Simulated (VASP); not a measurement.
Ga4Sb3As, 8 atoms in the cell. Symmetry: R3m, No. 160, trigonal system. Conventional cell: a = 4.264 Å, b = 4.264 Å, c = 41.668 Å, α = 90.00°, β = 90.00°, γ = 120.00°. Within 3.2 Å of As (site symmetry 3m) lie 4 Ga at 2.46 to 2.57 Å. Within 3.5 Å of Sb (site symmetry 3m) lie 4 Ga at 2.63 to 2.66 Å. Within 3.5 Å of Sb (site symmetry 3m) lie 4 Ga at 2.63 to 2.65 Å. Sb (site symmetry 3m) has 4 Ga at 2.63 to 2.65 Å within 3.5 Å. Ga (site symmetry 3m) has 3 As at 2.57 Å and 1 Sb at 2.66 Å within 3.4 Å. Ga (site symmetry 3m) has 4 Sb at 2.63 to 2.65 Å within 3.5 Å. Within 3.5 Å of Ga (site symmetry 3m) lie 4 Sb at 2.63 to 2.65 Å. Within 3.2 Å of Ga (site symmetry 3m) lie 1 As at 2.46 Å and 3 Sb at 2.63 Å. 

* Program: VASP 6.6.1
* Task: single point
* Functional: PBE
* Potentials or basis: VASP PAW PBE potentials, release 64 (As, Sb, Ga_d)
* Cutoff: 520 eV
* k mesh: 8 × 8 × 8
* Occupations: fermi-dirac, width 0.02 eV
* Spin: no spin polarisation
* Dipole correction: no
* Further INCAR settings: ALGO = Normal; EDIFF = 1e-06; NBANDS = 46

Potentials or basis: VASP PAW PBE potentials, release 64 (As, Sb, Ga_d).

Command:

```sh
$ cat potpaw_PBE.64/As/POTCAR potpaw_PBE.64/Sb/POTCAR potpaw_PBE.64/Ga_d/POTCAR > POTCAR
$ mpirun -np 1 vasp_std > vasp.out
```

Hardware: 1 thread of Intel(R) Xeon(R) 6975P-C (Granite Rapids), with other jobs on the host.

Task: Estimate the wall time of this run.

Result: It took 85 min on 1 thread of Intel(R) Xeon(R) 6975P-C (Granite Rapids) (shared host), peak memory 2.3 GiB. Counts: scf iterations 15, k points 65.
